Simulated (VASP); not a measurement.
# TiO (Cm) in VASP: single point with r2SCAN

Aim: the single point of TiO with r2SCAN.

Everything below comes from runs of VASP 6.6.1. Logs are shortened: lines on timing, memory, paths and dates and some standing lists are left out, and cuts for length are marked.

### Step 1. The cell of the first run

The structure is monoclinic, space group Cm (No. 8). The conventional cell has a = 5.250 Å, b = 3.031 Å, c = 3.238 Å, α = 90.00°, β = 90.00°, γ = 90.00°. Ti (site symmetry m) has 4 O at 1.75 to 2.44 Å within 2.5 Å. O (site symmetry m) has 4 Ti at 1.75 to 2.44 Å within 2.5 Å.

### Step 2. Single point, r2SCAN (atom 2 (O) moved by (-0.450, -0.450) A along y and z)

POSCAR reads:

```
TiO
1.0
    3.0309987015      0.0000000000      0.0000000000
   -1.5154993507      2.6249218743      0.0000000000
    0.0000000000      0.0000000000      3.2377000000
Ti O
1 1
Direct
    0.6666666667      0.3333333333      0.0000000000
   -0.0857168368     -0.1714336737      0.3610124471
```

INCAR.step1 reads:

```
SYSTEM = TiO
PREC = Accurate ; ENCUT = 660
ISMEAR = 0 ; SIGMA = 0.03
LREAL = .FALSE. ; LASPH = .TRUE.
NELM = 120 ; NBANDS = 16
GGA = PE ; ALGO = Normal
EDIFF = 1E-5 ; LWAVE = .TRUE.
LCHARG = .FALSE. ; GGA_COMPAT = .FALSE.
```

INCAR.step2 reads:

```
SYSTEM = TiO
PREC = Accurate ; ENCUT = 660
EDIFF = 1E-6 ; ISMEAR = 0
SIGMA = 0.03 ; LREAL = .FALSE.
LASPH = .TRUE. ; NELM = 120
ALGO = Normal ; ISIF = 2
LWAVE = .FALSE. ; LCHARG = .TRUE.
METAGGA = R2SCAN ; LMIXTAU = .TRUE.
LELF = .TRUE. ; LVHAR = .TRUE.
NBANDS = 16 ; ISTART = 1
GGA_COMPAT = .FALSE.
```

KPOINTS reads:

```
Automatic mesh
0
G
  12 12 10
  0 0 0
```

Potentials or basis: VASP PAW PBE potentials, release 64 (Ti_sv, O).

Run with:

```bash
> cat potpaw_PBE.64/Ti_sv/POTCAR potpaw_PBE.64/O/POTCAR > POTCAR
> cp INCAR.step1 INCAR
> mpirun -np 1 vasp_std > vasp.out
> cp INCAR.step2 INCAR
> mpirun -np 1 vasp_std > vasp.out
```

OUTCAR:

```text
SYSTEM = TiO
   PREC = Accurate
   ENCUT = 660
   EDIFF = 1E-6
   ISMEAR = 0
   LREAL = .FALSE.
   LASPH = .TRUE.
   NELM = 120
   ISIF = 2
   METAGGA = R2SCAN
   ISTART = 1

 ion  position               nearest neighbor table
   1  0.667  0.333  0.000-   2 1.75   2 2.33   2 2.33   2 2.44
   2  0.914  0.829  0.361-   1 1.75   1 2.33   1 2.33   1 2.44

  LATTYP: Found a hexagonal cell.
 ALAT       =     3.0309987015
 C/A-ratio  =     1.0681957727

  Lattice vectors:

 A1 = (   3.0309987015,   0.0000000000,   0.0000000000)
 A2 = (  -1.5154993507,   2.6249218743,   0.0000000000)
 A3 = (   0.0000000000,   0.0000000000,   3.2377000000)

Analysis of symmetry for initial positions (statically):
=====================================================================
 Subroutine PRICEL returns:
 Original cell was already a primitive cell.

 Routine SETGRP: Setting up the symmetry group for a
 hexagonal supercell.

 Subroutine GETGRP returns: Found  2 space group operations
 (whereof  2 operations were pure point group operations)
 out of a pool of 24 trial point group operations.

The static configuration has the point symmetry C_1h.

Analysis of symmetry for dynamics (positions and initial velocities):
=====================================================================
 Subroutine PRICEL returns:
 Original cell was already a primitive cell.

 Routine SETGRP: Setting up the symmetry group for a
 hexagonal supercell.

 Subroutine GETGRP returns: Found  2 space group operations
 (whereof  2 operations were pure point group operations)
 out of a pool of 24 trial point group operations.

The dynamic configuration has the point symmetry C_1h.

 Subroutine INISYM returns: Found  2 space group operations
 (whereof  2 operations are pure point group operations),
 and found     1 'primitive' translations

----------------------------------------------------------------------------------------

                                     Primitive cell

  volume of cell :      25.7596

  direct lattice vectors                    reciprocal lattice vectors
     3.030998702  0.000000000  0.000000000     0.329924259  0.190481860  0.000000000
    -1.515499351  2.624921874  0.000000000     0.000000000  0.380963719  0.000000000
     0.000000000  0.000000000  3.237700000     0.000000000  0.000000000  0.308861229

  length of vectors
     3.030998702  3.030998701  3.237700000     0.380963719  0.380963719  0.308861229

  position of ions in fractional coordinates (direct lattice)
     0.666666667  0.333333333  0.000000000
     0.914283163  0.828566326  0.361012447

  ion indices of the primitive-cell ions
   primitive index   ion index
                 1           1
                 2           2

----------------------------------------------------------------------------------------

 KPOINTS: Automatic mesh

Automatic generation of k-mesh.
 Grid dimensions read from file:
 generate k-points for:   12   12   10

 Generating k-lattice:

  Cartesian coordinates                     Fractional coordinates (reciprocal lattice)
     0.027493688  0.015873488  0.000000000     0.083333333  0.000000000  0.000000000
     0.000000000  0.031746977  0.000000000     0.000000000  0.083333333  0.000000000
     0.000000000  0.000000000  0.030886123     0.000000000  0.000000000  0.100000000

  Length of vectors
     0.031746977  0.031746977  0.030886123

  Shift w.r.t. Gamma in fractional coordinates (k-lattice)
     0.000000000  0.000000000  0.000000000

 Subroutine IBZKPT returns following result:
 ===========================================

 Found    398 irreducible k-points:

 Following reciprocal coordinates:
            Coordinates               Weight
  0.000000  0.000000  0.000000      1.000000
  0.083333  0.000000  0.000000      4.000000
  0.000000  0.083333  0.000000      2.000000
  0.166667  0.000000  0.000000      4.000000
  0.000000  0.166667  0.000000      2.000000
  0.250000  0.000000  0.000000      4.000000
[... 16 lines left out ...]
 -0.083333  0.416667  0.000000      4.000000
 -0.416667  0.333333  0.000000      4.000000
 [... further k-points ...]
   k-points           NKPTS =    398   k-points in BZ     NKDIM =    398   number of bands    NBANDS=     16
   number of dos      NEDOS =    301   number of ions     NIONS =      2
   total plane-waves  NPLWV =  21952
   dimension x,y,z NGX =    28 NGY =   28 NGZ =   28
   dimension x,y,z NGXF=    56 NGYF=   56 NGZF=   56
   ions per type =               1   1
   NGX,Y,Z   is equivalent  to a cutoff of  15.36, 15.36, 14.38 a.u.
   NGXF,Y,Z  is equivalent  to a cutoff of  30.72, 30.72, 28.75 a.u.
 SYSTEM =  TiO
   PREC   = accura    normal or accurate (medium, high low for compatibility)
   ISTART =      1    job   : 0-new  1-cont  2-samecut
   ICHARG =      0    charge: 1-file 2-atom 10-const
   ISPIN  =      1    spin polarized calculation?
   LNONCOLLINEAR =      F non collinear calculations
   LSORBIT =      F    spin-orbit coupling
   LASPH  =      T    aspherical Exc in radial PAW
   ENCUT  =  660.0 eV  48.51 Ry    6.96 a.u.   6.35  6.35  6.78*2*pi/ulx,y,z
   NELM   =    120;   NELMIN=  2; NELMDL=  0     # of ELM steps
   EDIFF  = 0.1E-05   stopping-criterion for ELM
   LREAL  =      F    real-space projection
   EDIFFG = 0.1E-04   stopping-criterion for IOM
   NSW    =      0    number of steps for IOM
   IBRION =     -1    ionic relax: 0-MD 1-quasi-New 2-CG
   NFREE  =      0    steps in history (QN), initial steepest desc. (CG)
   ISIF   =      2    stress and relaxation
   ISYM   =      2    0-nonsym 1-usesym 2-fastsym
   POTIM  = 0.5000    time-step for ionic-motion
   TEBEG  =    0.0;   TEEND  =   0.0 temperature during run
   PSTRESS=    0.0 pullay stress
   NELECT =      18.0000    total number of electrons
   NUPDOWN=      -1.0000    fix difference up-down
   EMIN   =  10.00;   EMAX   =-10.00  energy-range for DOS
   EFERMI =   0.00;   METHOD = LEGACY
   ISMEAR =     0;   SIGMA  =   0.03  broadening in eV -4-tet -1-fermi 0-gaus
   EFERMI_NEDOS =   21; number of points for ismear=-14 and -15
   IALGO  =     38    algorithm
   IMIX   =      4    mixing-type and parameters
     AMIX     =   0.40;   BMIX     =  1.00
     AMIX_MAG =   1.60;   BMIX_MAG =  1.00
  volume/ion in A,a.u.               =      12.88        86.92
  Fermi-wavevector in a.u.,A,eV,Ry     =   1.452734  2.745269 28.714224  2.110436
  Thomas-Fermi vector in A             =   2.570082
   LORBIT       =      0    0 simple, 1 ext, 2 COOP (PROOUT), +10 PAW based schemes
   METAGGA = R2SCAN    functional components
   LHFCALC =     F    Hartree Fock is set to
   AEXX    =    0.0000 exact exchange contribution
   IVDW    =     0    specifies the selected vdW correction
   LEPSILON=     F    determine dielectric tensor
   LRPA    =     F    only Hartree local field effects (RPA)
 non-spin polarized calculation
 Gauss-broadening in eV      SIGMA  =   0.03
  energy-cutoff  :      660.00
  volume of cell :       25.76
 maximum number of plane-waves:      1004
 NGX is ok and might be reduce to    28
   NGX = 13   NGY = 13   NGZ = 13

 number of electron      17.9999999 magnetization

 Free energy of the ion-electron system (eV)
  ---------------------------------------------------
  ext. energy  EPLUGINS =         0.00000000
  ---------------------------------------------------
  free energy    TOTEN  =       -22.57076941 eV

  energy without entropy =      -22.57049610  energy(sigma->0) =      -22.57063275

 E-fermi :   7.8597     XC(G=0): -11.8180

 val. band max:        7.8417124709   @ k =   0.4167   0.0000   0.0000
 cond. band min:       7.8625655103   @ k =   0.5000   0.0000   0.0000
 fundamental gap:      0.0208530393
 Fermi energy:         7.8596663884

 k-point     1 :       0.0000    0.0000    0.0000
  band No.  band energies     occupation
      1     -52.3789      2.00000
      2     -27.8649      2.00000
      3     -27.4473      2.00000
      4     -27.2248      2.00000
      5     -13.6817      2.00000
      6       1.3732      2.00000
[... 8 lines left out ...]
     15      19.0107      0.00000
     16      23.8209      0.00000

 k-point     2 :       0.0833    0.0000    0.0000
  band No.  band energies     occupation
      1     -52.3753      2.00000
      2     -27.8655      2.00000
      3     -27.4563      2.00000
      4     -27.2453      2.00000
      5     -13.6424      2.00000
      6       1.3448      2.00000
[... 8 lines left out ...]
     15      19.2507      0.00000
     16      22.7665      0.00000

 k-point     3 :       0.0000    0.0833    0.0000
  band No.  band energies     occupation
      1     -52.3752      2.00000
      2     -27.8698      2.00000
      3     -27.4687      2.00000
      4     -27.2310      2.00000
      5     -13.6370      2.00000
      6       1.2318      2.00000
[... 8 lines left out ...]
     15      19.2199      0.00000
     16      23.6328      0.00000

 k-point     4 :       0.1667    0.0000    0.0000
  band No.  band energies     occupation
      1     -52.3655      2.00000
      2     -27.8696      2.00000
      3     -27.4827      2.00000
      4     -27.2965      2.00000
      5     -13.5351      2.00000
      6       1.2069      2.00000
[... 8 lines left out ...]
     15      19.8128      0.00000
     16      21.0836      0.00000
[... 324 lines left out ...]
 k-point    22 :       0.3333    0.0833    0.0000
  band No.  band energies     occupation
      1     -52.3312      2.00000
      2     -27.9384      2.00000
      3     -27.5826      2.00000
      4     -27.4038      2.00000
      5     -13.1622      2.00000
      6       0.4667      2.00000
[... 8 lines left out ...]
     15      17.1260      0.00000
     16      20.5410      0.00000

 k-point    23 :      -0.0833    0.4167    0.0000
  band No.  band energies     occupation
      1     -52.3295      2.00000
      2     -28.0322      2.00000
      3     -27.5969      2.00000
      4     -27.3187      2.00000
      5     -13.1105      2.00000
      6       0.2073      2.00000
[... 8 lines left out ...]
     15      18.0479      0.00000
     16      21.4832      0.00000

 k-point    24 :      -0.4167    0.3333    0.0000
  band No.  band energies     occupation
      1     -52.3317      2.00000
      2     -27.9068      2.00000
      3     -27.5719      2.00000
      4     -27.4404      2.00000
      5     -13.1735      2.00000
      6       0.4525      2.00000
[... 8 lines left out ...]
     15      16.8104      0.00000
     16      20.5210      0.00000

 [... further k-points ...]

------------------------ aborting loop because EDIFF is reached ----------------------------------------

  FORCE on cell =-STRESS in cart. coord.  units (eV):
  Direction    XX          YY          ZZ          XY          YZ          ZX
  --------------------------------------------------------------------------------------
  -------------------------------------------------------------------------------------
  Total       -2.2819693     -0.1975025     -0.5521179     -0.0000000      4.0148406      0.0000000
  in kB     -141.9324343    -12.2841311    -34.3402671     -0.0000000    249.7124266      0.0000000
  external PRESSURE =     -62.8522775 kB  Pullay stress =       0.0000000 kB

 VOLUME and BASIS-vectors are now :
 -----------------------------------------------------------------------------
  energy-cutoff  :      660.00
  volume of cell :       25.76
      direct lattice vectors                 reciprocal lattice vectors
     3.030998702  0.000000000  0.000000000     0.329924259  0.190481860  0.000000000
    -1.515499351  2.624921874  0.000000000     0.000000000  0.380963719  0.000000000
     0.000000000  0.000000000  3.237700000     0.000000000  0.000000000  0.308861229

 POSITION                                       TOTAL-FORCE (eV/Angst)
 -----------------------------------------------------------------------------------
      1.51550      0.87497      0.00000        -0.000000     -2.779965     -2.859682
      1.51550      2.17492      1.16885         0.000000      2.779965      2.859682
 -----------------------------------------------------------------------------------
    total drift:                               -0.000001     -0.000891     -0.001974

  FREE ENERGIE OF THE ION-ELECTRON SYSTEM (eV)
  ---------------------------------------------------
  free  energy   TOTEN  =       -22.5707694050 eV

  energy  without entropy=      -22.5704961010  energy(sigma->0) =      -22.57063275
```

Run time: 16 min. Hardware: 1 thread of Intel Xeon 8259CL, shared host; peak memory 0.35 GiB.

What came out:

```yaml
Free_energy: -22.5708 eV
Pressure: -6.3 GPa
Largest_force: 3.988 eV/Å
Band_gap_on_the_k_mesh: zero (bands 9 and 10 overlap by 0.14 eV)
```

Forces in eV/Å, atoms in the order of the input:
```
Ti   0.000 -2.780 -2.860
O    0.000  2.780  2.860
```

Levels at points of the mesh, in eV from the Fermi level:
| k point | band 6 | band 7 | band 8 | band 9 | band 10 | band 11 | band 12 | band 13 |
| --- | --- | --- | --- | --- | --- | --- | --- | --- |
| (0.00, 0.00, 0.00) | -6.49 | -5.86 | -5.34 | -1.46 | 0.28 | 1.31 | 1.72 | 2.12 |
| (0.50, 0.00, 0.00) | -7.60 | -6.29 | -5.92 | 0.00 | 0.68 | 1.42 | 2.15 | 3.14 |
| (0.00, 0.50, 0.00) | -7.79 | -6.27 | -5.07 | -1.91 | 1.43 | 1.84 | 1.87 | 2.36 |
| (0.00, 0.00, 0.50) | -8.11 | -5.93 | -4.91 | -0.46 | 1.02 | 1.08 | 1.32 | 2.67 |
| (0.50, 0.00, 0.50) | -7.24 | -6.82 | -5.90 | -0.48 | 0.96 | 2.07 | 2.20 | 2.78 |
| (0.00, 0.50, 0.50) | -6.89 | -6.24 | -5.43 | -1.42 | 0.80 | 2.00 | 2.25 | 2.60 |

Caveat: the cell differs from its parent crystal (atom 2 (O) moved by (-0.450, -0.450) A along y and z); the stress differs along the axes, from -14 to -1 GPa; the PAW data sets were made with another functional, which shifts forces and pressure a little; semilocal functionals often make such compounds metallic where correlation or magnetic order opens a gap, which also shifts bond lengths.

The gap in the log of VASP goes by the Fermi energy; the results here count the filled bands.